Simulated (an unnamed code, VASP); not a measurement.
## One calculation of Li2Sc, two programs

File INCAR:

```
SYSTEM = Li2Sc
PREC     = Accurate       ! precision mode
ENCUT    = 600            ! plane-wave cutoff, eV
EDIFF    = 1E-7           ! SCF threshold, eV
ISMEAR   = 0              ! smearing method
SIGMA    = 0.1            ! smearing width, eV
LREAL    = .FALSE.        ! projectors in reciprocal space
LASPH    = .TRUE.         ! aspherical terms in the spheres
NELM     = 60             ! most SCF steps
ALGO     = Fast           ! electronic algorithm
ISIF     = 3              ! what is computed and relaxed
LWAVE    = .FALSE.        ! write WAVECAR
LCHARG   = .FALSE.        ! write CHGCAR
GGA      = PE             ! functional
IBRION   = 2              ! ionic algorithm
NSW      = 100            ! ionic steps
EDIFFG   = -0.01          ! ionic threshold
```

File KPOINTS:

```
regular mesh
0
G
  12 6 8
  0 0 0
```

File POSCAR:

```
Li2Sc
1.0
    3.0120009784      0.0000000000      0.0000000000
    0.0000000000      8.2331807031      0.0000000000
    0.0000000000      0.0000000000      5.4876689926
Li Sc
4 2
Direct
    0.1764684952      0.1632002513      0.0000000000
    0.8235315048      0.8367997487      0.0000000000
    0.8235315048      0.1632002513      0.5000000000
    0.1764684952      0.8367997487      0.5000000000
    0.5000000000      0.5000000000      0.0000000000
    0.5000000000      0.5000000000      0.5000000000
```

Input for the unnamed code:

```yaml
crystal:
  lattice:
    - [3.0120009784, 0.0, 0.0]
    - [0.0, 8.2331807031, 0.0]
    - [0.0, 0.0, 5.4876689926]
  atoms:
    - { symbol: Li, position: [0.1764684952, 0.1632002513, 0.0] }
    - { symbol: Li, position: [0.8235315048, 0.8367997487, 0.0] }
    - { symbol: Li, position: [0.8235315048, 0.1632002513, 0.5] }
    - { symbol: Li, position: [0.1764684952, 0.8367997487, 0.5] }
    - { symbol: Sc, position: [0.5, 0.5, 0.0] }
    - { symbol: Sc, position: [0.5, 0.5, 0.5] }
basis:
  ecutwfc: 420
kpoints:
  mp_grid: { grid: [12, 6, 8] }
hamiltonian:
  xc: pbe
scf:
  occupations: { method: gaussian, width: 0.1 }
output:
  forces: true
  stress: true
  eigenvalues: true
relax:
  adjacent_minimum: "off"
  f_tol: 0.01
  max_steps: 80
  cell: { stress_tol: 0.05 }
```

Alike in both runs: task relaxation of cell and atoms; functional PBE; k mesh 12 × 6 × 8; occupations gaussian, width 0.1 eV; no spin polarisation.

```csv
,VASP,unnamed code
version,VASP 6.6.1,unnamed code
potentials or method,"VASP PAW PBE potentials, release 64 (Li_sv, Sc_sv)","scalar-relativistic, plane waves, PAW"
plane-wave cutoff (eV),600,420
valence electrons in the cell,34,34
```

```tsv
	VASP	unnamed code	unnamed code less VASP
gap on the k mesh at the Fermi level, each at its own relaxed structure (eV)	none	none	-
relaxed volume (Å³/atom)	22.61	22.67	+0.061
relaxed length of the cell vector where the two differ most in proportion (Å)	8.294	8.305	+0.0105
```

A gap of «none» marks a metal or a gap that the smearing closes.

Noted on VASP's run: the cutoff is under 1.25 times that of the potentials, so the pressure is a little rough.

Time and hardware:

|  | unnamed code | VASP |
| --- | --- | --- |
| wall time | 104 s | not given |
| run on | 1 thread | 1 core |
| processor | Arm Neoverse V2 | AMD EPYC 9R45 (Zen 5) |
| launch command | `dft run input.yaml --threads 1 --pin off --max-ram 2560MiB --backend cpu --events-out ev --progress --plain --runs-dir out` | `mpirun -np 1 vasp_std > vasp.out` |

Each time is that of a single run on a host shared with other jobs, which can slow it. The unnamed code's time covers its whole relaxation, of 5 steps. The unnamed code was a development build.
